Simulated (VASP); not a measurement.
# CoSi2 (Fm-3m) in VASP: single point with r2SCAN

Aim: the single point of CoSi2 with r2SCAN.

Program: VASP 6.6.1. These are calculated values, not measurements. Logs are shortened: lines on timing, memory, paths and dates and some standing lists are left out, and cuts for length are marked.

## 1. The cell of the first run

It takes space group Fm-3m (No. 225, cubic). The conventional cell has a = 5.313 Å, b = 5.313 Å, c = 5.313 Å, α = 90.00°, β = 90.00°, γ = 90.00°. Co (site symmetry m-3m) has 8 Si at 2.30 Å within 3.0 Å. Within 3.0 Å of Si (site symmetry -43m) lie 4 Co at 2.30 Å and 6 Si at 2.66 Å.

## 2. Single point, r2SCAN

The input, POSCAR:

```
CoSi2
1.0
    0.0000000000      2.6564198400      2.6564198400
    2.6564198400      0.0000000000      2.6564198400
    2.6564198400      2.6564198400      0.0000000000
Co Si
1 2
Direct
    0.0000000000      0.0000000000      0.0000000000
    0.7500000000      0.7500000000      0.7500000000
    0.2500000000      0.2500000000      0.2500000000
```

The input, INCAR.step1:

```
SYSTEM = CoSi2
ALGO     = Normal         ! electronic algorithm
EDIFF    = 1E-5           ! SCF threshold, eV
ENCUT    = 660            ! plane-wave cutoff, eV
GGA      = PE             ! functional
GGA_COMPAT= .False.      
ISMEAR   = 0              ! smearing method
LASPH    = .True.         ! aspherical terms in the spheres
LCHARG   = .False.        ! write CHGCAR
LREAL    = .False.        ! projectors in reciprocal space
LWAVE    = .True.         ! write WAVECAR
NBANDS   = 16             ! bands
NELM     = 120            ! most SCF steps
PREC     = Accurate       ! precision mode
SIGMA    = 0.1            ! smearing width, eV
```

The input, INCAR.step2:

```
SYSTEM = CoSi2
ALGO     = Normal         ! electronic algorithm
EDIFF    = 1E-6           ! SCF threshold, eV
ENCUT    = 660            ! plane-wave cutoff, eV
GGA_COMPAT= .False.      
ISIF     = 2              ! what is computed and relaxed
ISMEAR   = 0              ! smearing method
ISTART   = 1            
LASPH    = .True.         ! aspherical terms in the spheres
LCHARG   = .False.        ! write CHGCAR
LMIXTAU  = .True.       
LREAL    = .False.        ! projectors in reciprocal space
LWAVE    = .False.        ! write WAVECAR
METAGGA  = R2SCAN         ! meta-GGA
NBANDS   = 16             ! bands
NELM     = 120            ! most SCF steps
PREC     = Accurate       ! precision mode
SIGMA    = 0.1            ! smearing width, eV
```

The input, KPOINTS:

```
k-points
0
Gamma
  14 14 14
  0 0 0
```

Potentials or basis: VASP PAW PBE potentials, release 64 (Co, Si).

Run with:

```
> cat potpaw_PBE.64/Co/POTCAR potpaw_PBE.64/Si/POTCAR > POTCAR
> cp INCAR.step1 INCAR
> mpirun -np 1 vasp_std > vasp.out
> cp INCAR.step2 INCAR
> mpirun -np 1 vasp_std > vasp.out
```

OUTCAR:

```text
SYSTEM = CoSi2
   EDIFF = 1E-6
   ENCUT = 660
   ISIF = 2
   ISMEAR = 0
   ISTART = 1
   LASPH = .True.
   LREAL = .False.
   METAGGA = R2SCAN
   NELM = 120
   PREC = Accurate

 ion  position               nearest neighbor table
   1  0.000  0.000  0.000-   2 2.30   2 2.30   2 2.30   2 2.30   3 2.30   3 2.30   3 2.30   3 2.30

   2  0.750  0.750  0.750-   1 2.30   1 2.30   1 2.30   1 2.30   3 2.66   3 2.66   3 2.66   3 2.66
                             3 2.66   3 2.66
   3  0.250  0.250  0.250-   1 2.30   1 2.30   1 2.30   1 2.30   2 2.66   2 2.66   2 2.66   2 2.66
                             2 2.66   2 2.66

  LATTYP: Found a face centered cubic cell.
 ALAT       =     5.3128396800

  Lattice vectors:

 A1 = (   0.0000000000,   2.6564198400,   2.6564198400)
 A2 = (   2.6564198400,   0.0000000000,   2.6564198400)
 A3 = (   2.6564198400,   2.6564198400,   0.0000000000)

Analysis of symmetry for initial positions (statically):
=====================================================================
 Subroutine PRICEL returns:
 Original cell was already a primitive cell.

 Routine SETGRP: Setting up the symmetry group for a
 face centered cubic supercell.

 Subroutine GETGRP returns: Found 48 space group operations
 (whereof 48 operations were pure point group operations)
 out of a pool of 48 trial point group operations.

The static configuration has the point symmetry O_h .

Analysis of symmetry for dynamics (positions and initial velocities):
=====================================================================
 Subroutine PRICEL returns:
 Original cell was already a primitive cell.

 Routine SETGRP: Setting up the symmetry group for a
 face centered cubic supercell.

 Subroutine GETGRP returns: Found 48 space group operations
 (whereof 48 operations were pure point group operations)
 out of a pool of 48 trial point group operations.

The dynamic configuration has the point symmetry O_h .

 Subroutine INISYM returns: Found 48 space group operations
 (whereof 48 operations are pure point group operations),
 and found     1 'primitive' translations

----------------------------------------------------------------------------------------

                                     Primitive cell

  volume of cell :      37.4904

  direct lattice vectors                    reciprocal lattice vectors
     0.000000000  2.656419840  2.656419840    -0.188223259  0.188223259  0.188223259
     2.656419840  0.000000000  2.656419840     0.188223259 -0.188223259  0.188223259
     2.656419840  2.656419840  0.000000000     0.188223259  0.188223259 -0.188223259

  length of vectors
     3.756744965  3.756744965  3.756744965     0.326012248  0.326012248  0.326012248

  position of ions in fractional coordinates (direct lattice)
     0.000000000  0.000000000  0.000000000
     0.750000000  0.750000000  0.750000000
     0.250000000  0.250000000  0.250000000

  ion indices of the primitive-cell ions
   primitive index   ion index
                 1           1
                 2           2
                 3           3

----------------------------------------------------------------------------------------

 KPOINTS: k-points

Automatic generation of k-mesh.
 Grid dimensions read from file:
 generate k-points for:   14   14   14

 Generating k-lattice:

  Cartesian coordinates                     Fractional coordinates (reciprocal lattice)
    -0.013444519  0.013444519  0.013444519     0.071428571  0.000000000  0.000000000
     0.013444519 -0.013444519  0.013444519     0.000000000  0.071428571  0.000000000
     0.013444519  0.013444519 -0.013444519     0.000000000  0.000000000  0.071428571

  Length of vectors
     0.023286589  0.023286589  0.023286589

  Shift w.r.t. Gamma in fractional coordinates (k-lattice)
     0.000000000  0.000000000  0.000000000

 Subroutine IBZKPT returns following result:
 ===========================================

 Found    104 irreducible k-points:

 Following reciprocal coordinates:
            Coordinates               Weight
  0.000000  0.000000  0.000000      1.000000
  0.071429  0.000000  0.000000      8.000000
  0.142857  0.000000  0.000000      8.000000
  0.214286  0.000000  0.000000      8.000000
  0.285714  0.000000  0.000000      8.000000
  0.357143  0.000000  0.000000      8.000000
[... 16 lines left out ...]
  0.214286  0.142857  0.000000     24.000000
  0.285714  0.142857  0.000000     24.000000
 [... further k-points ...]
   k-points           NKPTS =    104   k-points in BZ     NKDIM =    104   number of bands    NBANDS=     16
   number of dos      NEDOS =    301   number of ions     NIONS =      3
   total plane-waves  NPLWV =  32768
   dimension x,y,z NGX =    32 NGY =   32 NGZ =   32
   dimension x,y,z NGXF=    64 NGYF=   64 NGZF=   64
   ions per type =               1   2
   NGX,Y,Z   is equivalent  to a cutoff of  14.16, 14.16, 14.16 a.u.
   NGXF,Y,Z  is equivalent  to a cutoff of  28.32, 28.32, 28.32 a.u.
 SYSTEM =  CoSi2
   PREC   = accura    normal or accurate (medium, high low for compatibility)
   ISTART =      1    job   : 0-new  1-cont  2-samecut
   ICHARG =      0    charge: 1-file 2-atom 10-const
   ISPIN  =      1    spin polarized calculation?
   LNONCOLLINEAR =      F non collinear calculations
   LSORBIT =      F    spin-orbit coupling
   LASPH  =      T    aspherical Exc in radial PAW
   ENCUT  =  660.0 eV  48.51 Ry    6.96 a.u.   7.87  7.87  7.87*2*pi/ulx,y,z
   NELM   =    120;   NELMIN=  2; NELMDL=  0     # of ELM steps
   EDIFF  = 0.1E-05   stopping-criterion for ELM
   LREAL  =      F    real-space projection
   EDIFFG = 0.1E-04   stopping-criterion for IOM
   NSW    =      0    number of steps for IOM
   IBRION =     -1    ionic relax: 0-MD 1-quasi-New 2-CG
   NFREE  =      0    steps in history (QN), initial steepest desc. (CG)
   ISIF   =      2    stress and relaxation
   ISYM   =      2    0-nonsym 1-usesym 2-fastsym
   POTIM  = 0.5000    time-step for ionic-motion
   TEBEG  =    0.0;   TEEND  =   0.0 temperature during run
   PSTRESS=    0.0 pullay stress
   NELECT =      17.0000    total number of electrons
   NUPDOWN=      -1.0000    fix difference up-down
   EMIN   =  10.00;   EMAX   =-10.00  energy-range for DOS
   EFERMI =   0.00;   METHOD = LEGACY
   ISMEAR =     0;   SIGMA  =   0.10  broadening in eV -4-tet -1-fermi 0-gaus
   EFERMI_NEDOS =   21; number of points for ismear=-14 and -15
   IALGO  =     38    algorithm
   IMIX   =      4    mixing-type and parameters
     AMIX     =   0.40;   BMIX     =  1.00
     AMIX_MAG =   1.60;   BMIX_MAG =  1.00
  volume/ion in A,a.u.               =      12.50        84.33
  Fermi-wavevector in a.u.,A,eV,Ry     =   1.257721  2.376749 21.522552  1.581863
  Thomas-Fermi vector in A             =   2.391366
   LORBIT       =      0    0 simple, 1 ext, 2 COOP (PROOUT), +10 PAW based schemes
   METAGGA = R2SCAN    functional components
   LHFCALC =     F    Hartree Fock is set to
   AEXX    =    0.0000 exact exchange contribution
   IVDW    =     0    specifies the selected vdW correction
   LEPSILON=     F    determine dielectric tensor
   LRPA    =     F    only Hartree local field effects (RPA)
 non-spin polarized calculation
 Gauss-broadening in eV      SIGMA  =   0.10
  energy-cutoff  :      660.00
  volume of cell :       37.49
 maximum number of plane-waves:      1464
   NGX = 15   NGY = 15   NGZ = 15

 number of electron      16.9999998 magnetization

 Free energy of the ion-electron system (eV)
  ---------------------------------------------------
  ext. energy  EPLUGINS =         0.00000000
  ---------------------------------------------------
  free energy    TOTEN  =       -32.01185404 eV

  energy without entropy =      -32.00703851  energy(sigma->0) =      -32.00944628

 E-fermi :  10.3370     XC(G=0): -12.6635

 val. band max:       10.3351808402   @ k =  -0.2857   0.2143   0.0714
 cond. band min:      10.3468582385   @ k =   0.3571   0.0714   0.0000
 fundamental gap:      0.0116773983
 Fermi energy:        10.3369570232

 k-point     1 :       0.0000    0.0000    0.0000
  band No.  band energies     occupation
      1      -3.6529      2.00000
      2       5.9579      2.00000
      3       5.9579      2.00000
      4       5.9579      2.00000
      5       8.2290      2.00000
      6       8.2290      2.00000
[... 8 lines left out ...]
     15      16.5888      0.00000
     16      16.5888      0.00000

 k-point     2 :       0.0714    0.0000    0.0000
  band No.  band energies     occupation
      1      -3.5697      2.00000
      2       5.7667      2.00000
      3       5.9880      2.00000
      4       5.9880      2.00000
      5       8.2042      2.00000
      6       8.2042      2.00000
[... 8 lines left out ...]
     15      16.2479      0.00000
     16      16.4446      0.00000

 k-point     3 :       0.1429    0.0000    0.0000
  band No.  band energies     occupation
      1      -3.3211      2.00000
      2       5.2327      2.00000
      3       6.0727      2.00000
      4       6.0727      2.00000
      5       8.1448      2.00000
      6       8.1448      2.00000
[... 8 lines left out ...]
     15      16.0926      0.00000
     16      16.7556      0.00000

 k-point     4 :       0.2143    0.0000    0.0000
  band No.  band energies     occupation
      1      -2.9108      2.00000
      2       4.4354      2.00000
      3       6.1942      2.00000
      4       6.1942      2.00000
      5       8.0925      2.00000
      6       8.0925      2.00000
[... 8 lines left out ...]
     15      16.9130      0.00000
     16      17.9472      0.00000
[... 324 lines left out ...]
 k-point    22 :       0.1429    0.1429    0.0000
  band No.  band energies     occupation
      1      -3.2105      2.00000
      2       5.3488      2.00000
      3       5.9763      2.00000
      4       5.9763      2.00000
      5       7.8049      2.00000
      6       8.3421      2.00000
[... 8 lines left out ...]
     15      17.2770      0.00000
     16      17.2770      0.00000

 k-point    23 :       0.2143    0.1429    0.0000
  band No.  band energies     occupation
      1      -2.9093      2.00000
      2       4.9003      2.00000
      3       6.0145      2.00000
      4       6.0634      2.00000
      5       7.5705      2.00000
      6       8.3844      2.00000
[... 8 lines left out ...]
     15      18.1646      0.00000
     16      18.3134      0.00000

 k-point    24 :       0.2857    0.1429    0.0000
  band No.  band energies     occupation
      1      -2.4493      2.00000
      2       4.1644      2.00000
      3       6.0959      2.00000
      4       6.1908      2.00000
      5       7.3641      2.00000
      6       8.4294      2.00000
[... 8 lines left out ...]
     15      19.2343      0.00000
     16      19.5895      0.00000

 [... further k-points ...]

------------------------ aborting loop because EDIFF is reached ----------------------------------------

  FORCE on cell =-STRESS in cart. coord.  units (eV):
  Direction    XX          YY          ZZ          XY          YZ          ZX
  --------------------------------------------------------------------------------------
  -------------------------------------------------------------------------------------
  Total        0.0291195      0.0291195      0.0291195     -0.0000000     -0.0000000     -0.0000000
  in kB        1.2444400      1.2444400      1.2444400     -0.0000000     -0.0000000     -0.0000000
  external PRESSURE =       1.2444400 kB  Pullay stress =       0.0000000 kB

 VOLUME and BASIS-vectors are now :
 -----------------------------------------------------------------------------
  energy-cutoff  :      660.00
  volume of cell :       37.49
      direct lattice vectors                 reciprocal lattice vectors
     0.000000000  2.656419840  2.656419840    -0.188223259  0.188223259  0.188223259
     2.656419840  0.000000000  2.656419840     0.188223259 -0.188223259  0.188223259
     2.656419840  2.656419840  0.000000000     0.188223259  0.188223259 -0.188223259

 POSITION                                       TOTAL-FORCE (eV/Angst)
 -----------------------------------------------------------------------------------
      0.00000      0.00000      0.00000         0.000000     -0.000000     -0.000000
      3.98463      3.98463      3.98463        -0.000000      0.000000      0.000000
      1.32821      1.32821      1.32821         0.000000     -0.000000      0.000000
 -----------------------------------------------------------------------------------
    total drift:                                0.000000     -0.000000      0.000000

  FREE ENERGIE OF THE ION-ELECTRON SYSTEM (eV)
  ---------------------------------------------------
  free  energy   TOTEN  =       -32.0118540449 eV

  energy  without entropy=      -32.0070385105  energy(sigma->0) =      -32.00944628
```

Wall time 4.9 min (1 thread of Intel Xeon 8481C, shared host); peak memory 0.24 GiB.

Results:

```
Free energy            : -32.0119 eV
Pressure               : 0.1 GPa
Band gap on the k mesh : zero (an odd number of electrons rules out a gap without spin polarisation)
```

Caveat: the PAW data sets were made with another functional, which shifts forces and pressure a little; an odd number of electrons without spin polarisation forces a metal; a magnetic or distorted state may lie lower.
